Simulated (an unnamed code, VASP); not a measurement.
## Two plane-wave programs on Hf5Te

File INCAR:

```
PREC = Accurate ; ENCUT = 600
EDIFF = 1E-6 ; ISMEAR = 0
SIGMA = 0.1 ; LREAL = F
LASPH = T ; NELM = 100
ALGO = Fast ; ISIF = 3
LWAVE = F ; LCHARG = F
GGA = PE ; IBRION = 2
NSW = 100 ; EDIFFG = -0.01
```

Contents of KPOINTS:

```
Automatic mesh
0
Gamma
  6 6 12
```

POSCAR

```
Hf5Te
1.0
    6.8225161992      0.0000000000      0.0000000000
    0.0000000000      6.8225161992      0.0000000000
    0.0000000000      0.0000000000      3.3670961360
Hf Te
5 1
Direct
    0.7461670525      0.7461670525      0.5000000000
    0.2538329475      0.2538329475      0.5000000000
    0.2538329475      0.7461670525      0.5000000000
    0.7461670525      0.2538329475      0.5000000000
    0.5000000000      0.5000000000      0.0000000000
    0.0000000000      0.0000000000      0.0000000000
```

Input for the unnamed code:

```yaml
crystal:
  lattice:
    - [6.8225161992, 0.0, 0.0]
    - [0.0, 6.8225161992, 0.0]
    - [0.0, 0.0, 3.367096136]
  atoms:
    - { symbol: Hf, position: [0.7461670525, 0.7461670525, 0.5] }
    - { symbol: Hf, position: [0.2538329475, 0.2538329475, 0.5] }
    - { symbol: Hf, position: [0.2538329475, 0.7461670525, 0.5] }
    - { symbol: Hf, position: [0.7461670525, 0.2538329475, 0.5] }
    - { symbol: Hf, position: [0.5, 0.5, 0.0] }
    - { symbol: Te, position: [0.0, 0.0, 0.0] }
basis:
  ecutwfc: 420
kpoints:
  mp_grid: { grid: [6, 6, 12] }
hamiltonian:
  xc: pbe
scf:
  occupations: { method: gaussian, width: 0.1 }
output:
  forces: true
  stress: true
  eigenvalues: true
  write_density: true
  write_potential: true
  elf: true
  volumetric_format: npy
relax:
  adjacent_minimum: "off"
  f_tol: 0.01
  max_steps: 80
  cell: { stress_tol: 0.05 }
```

Alike in both runs: task relaxation of cell and atoms; functional PBE; k mesh 6 × 6 × 12; occupations gaussian, width 0.1 eV; no spin polarisation.

|  | VASP | unnamed code |
| --- | --- | --- |
| version | VASP 6.6.1 | unnamed code |
| potentials or method | VASP PAW PBE potentials, release 64 (Hf_pv, Te) | scalar-relativistic, plane waves, PAW |
| plane-wave cutoff (eV) | 600 | 420 |
| valence electrons in the cell | 56 | 146 |

|  | VASP | unnamed code | unnamed code less VASP |
| --- | --- | --- | --- |
| gap on the k mesh at the Fermi level, each at its own relaxed structure (eV) | none | none | - |
| relaxed volume (Å³/atom) | 26.09 | 26.18 | +0.089 |
| relaxed length of the cell vector where the two differ most in proportion (Å) | 3.371 | 3.376 | +0.0046 |

A gap of «none» marks a metal or a gap that the smearing closes. VASP's potentials hold 56 valence electrons a cell and the unnamed code's 146, so a difference there can come from the potentials and not from the codes.

Spin-orbit coupling is off throughout.

Cost of the runs:

|  | unnamed code | VASP |
| --- | --- | --- |
| wall time | 5.3 min | not given |
| run on | 1 thread | 1 core |
| processor | Intel Xeon at 2.7 GHz | Intel Xeon 8259CL |
| launch command | `dft run input.yaml --threads 1 --pin off --max-ram 2560MiB --backend cpu --events-out ev --progress --plain --runs-dir out` | `mpirun -np 1 vasp_std > vasp.out` |

Each run was timed once on a host shared with other jobs, which can slow it. The unnamed code's time covers its whole relaxation, of 4 steps. The unnamed code was a development build.
